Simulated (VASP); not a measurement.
Wanted: the native input for a VASP 6.6.1 run.

| Quantity | Value |
| --- | --- |
| Task | single point |
| Functional | PBE |
| Potentials or basis | VASP PAW PBE potentials, release 64 (Bi_d, Te) |
| Cutoff | 520 eV |
| k mesh | 8 × 4 × 1 |
| Occupations | gaussian, width 0.1 eV |
| Spin | no spin polarisation |
| Dipole correction | yes |
| Further INCAR settings | LREAL = Auto; ALGO = Normal; EDIFF = 1e-06; NBANDS = 85 |

The structure of Bi2Te3 lies in POSCAR:

```
Bi2Te3
1.0
    4.4688121548      0.0000000000      0.0000000000
    0.0000000000     10.1887524207      0.0000000000
    0.0000000000      0.0000000000     25.4375845624
Bi Te
6 9
Direct
    0.5000000000      0.3948107199      0.2943920197
    0.0000000000      0.1920453752      0.3083816969
    0.0000000000      0.2571892492      0.4285854135
    0.5000000000      0.0576947035      0.4600996034
    0.5000000000      0.1400689818      0.5954006098
    0.0000000000      0.9381879425      0.6254421761
    0.5000000000      0.9182372086      0.3593614245
    0.0000000000      0.7173486112      0.3777742217
    0.5000000000      0.5159069497      0.4010581372
    0.0000000000      0.8143362725      0.5217903614
    0.5000000000      0.5911352393      0.5374763644
    0.0000000000      0.3898973351      0.5468423415
    0.5000000000      0.6610213812      0.6562615386
    0.0000000000      0.4701776404      0.6803269622
    0.5000000000      0.2669323503      0.6996158096
```

One way to write it, as run:

INCAR

```
ALGO = Normal
DIPOL = 0.5 0.5 0.500
EDIFF = 1E-6
ENCUT = 520
GGA = PE
IDIPOL = 3
ISIF = 2
ISMEAR = 0
KPAR = 4
LASPH = T
LCHARG = F
LDIPOL = T
LREAL = Auto
LWAVE = F
NBANDS = 85
NELM = 80
PREC = Accurate
SIGMA = 0.1
```

KPOINTS

```
k-points
0
Gamma
  8 4 1
```

Potentials or basis: VASP PAW PBE potentials, release 64 (Bi_d, Te).

The run is started by

```sh
$ cat potpaw_PBE.64/Bi_d/POTCAR potpaw_PBE.64/Te/POTCAR > POTCAR
$ mpirun -np 4 vasp_std > vasp.out
```

It gave:

```
Largest force          : 0.026 eV/Å
Band gap on the k mesh : 0.15 eV (least direct gap 0.19 eV)
```

Caveat: spin-orbit coupling is left out, which moves the levels of the heavy elements.

Wall time 39 min on 4 MPI ranks on Intel(R) Xeon(R) Platinum 8259CL CPU @ 2.50GHz (Skylake/Cascade Lake), on a shared host, peak memory 1.7 GiB a rank.
